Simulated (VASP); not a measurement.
Cr: single point with PBE

Cr:

```xyz
1
Lattice="-0.0174 1.8156 1.8107 1.8310 -0.0170 1.8103 1.8559 1.8401 -0.0419" Properties=species:S:1:pos:R:3 pbc="T T T"
Cr    0.0000    0.0000    0.0000
```

| Quantity | Value |
| --- | --- |
| Program | VASP 6.6.1 |
| Task | single point |
| Functional | PBE |
| Potentials or basis | VASP PAW PBE potentials, release 64 (Cr_pv) |
| Cutoff | 520 eV |
| k mesh | 10 × 10 × 10 |
| Occupations | fermi-dirac, width 0.05 eV |
| Spin | collinear spin, ferromagnetic start |
| Starting moments | [4.5] μB |
| Fixed moment | 4.5 μB |

```yaml
Pressure: 89.6 GPa
Net_moment: 4.50 μB per cell
Site_moments: Cr +4.07 μB
Valence_electrons_inside_the_program's_atomic_spheres: Cr 11.03
```

Stress tensor (GPa, compression positive):
```
88.86 -0.74  3.72
-0.74 89.71  3.87
 3.72  3.87 90.13
```

It took 90 s on 1 thread of Intel(R) Xeon(R) 6975P-C (Granite Rapids), on a shared host, peak memory 0.25 GiB.

Caveat: the cell stands under pressure; the total moment is fixed, so each spin has its own Fermi level and the state may be an excited one.
